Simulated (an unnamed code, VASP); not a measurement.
# GaN: VASP beside the unnamed code

```
Ga N
1.0
     3.18893    0.00000    0.00000
    -1.59447    2.76169    0.00000
     0.00000    0.00000    5.19236
Ga N
2 2
Direct
  0.66667 0.33333 0.49908
  0.33333 0.66667 0.99908
  0.66667 0.33333 0.87592
  0.33333 0.66667 0.37592
```

Alike in both runs: task single point; functional PBE; dispersion D3(BJ); k mesh 6 × 6 × 4; occupations gaussian, width 0.1 eV; no spin polarisation.

|  | VASP | unnamed code |
| --- | --- | --- |
| version | VASP 6.6.1 | unnamed code |
| potentials or method | VASP PAW PBE potentials, release 64 (Ga_d, N) | scalar-relativistic, plane waves, PAW |
| plane-wave cutoff (eV) | 600 | 420 |
| valence electrons in the cell | 36 | 36 |

The unnamed code gave:

```
gap on the k mesh at the Fermi level (eV)                     : 1.90
least direct gap on the mesh (eV)                             : 1.90
pressure (GPa)                                                : 1.4
traceless stress, the component that is largest in VASP (GPa) : 0.06
rms of the force components (eV/Å)                            : 0.004
```

What did VASP give for the same quantities?

gap on the k mesh at the Fermi level (eV): 1.91; least direct gap on the mesh (eV): 1.91; pressure (GPa): 1.4; traceless stress, the component that is largest in VASP (GPa): 0.08; rms of the force components (eV/Å): 0.004.

Atom by atom the forces differ by 0.000 eV/Å (rms over components).

How long it took:

|  | VASP | unnamed code |
| --- | --- | --- |
| wall time | not given | 1.1 s |
| run on | 1 core | 2 threads |
| processor | Intel Xeon 8259CL | Intel Xeon 6975P-C (Granite Rapids) |
| launch command | `mpirun -np 1 vasp_std > vasp.out` | `dft run input.yaml --threads 2 --pin off --max-ram 5120MiB --backend cpu --events-out ev --progress --plain --runs-dir out` |

Each time is that of a single run on a shared host, so it is rough. A time includes anything else that the run computed. The unnamed code was a development build.
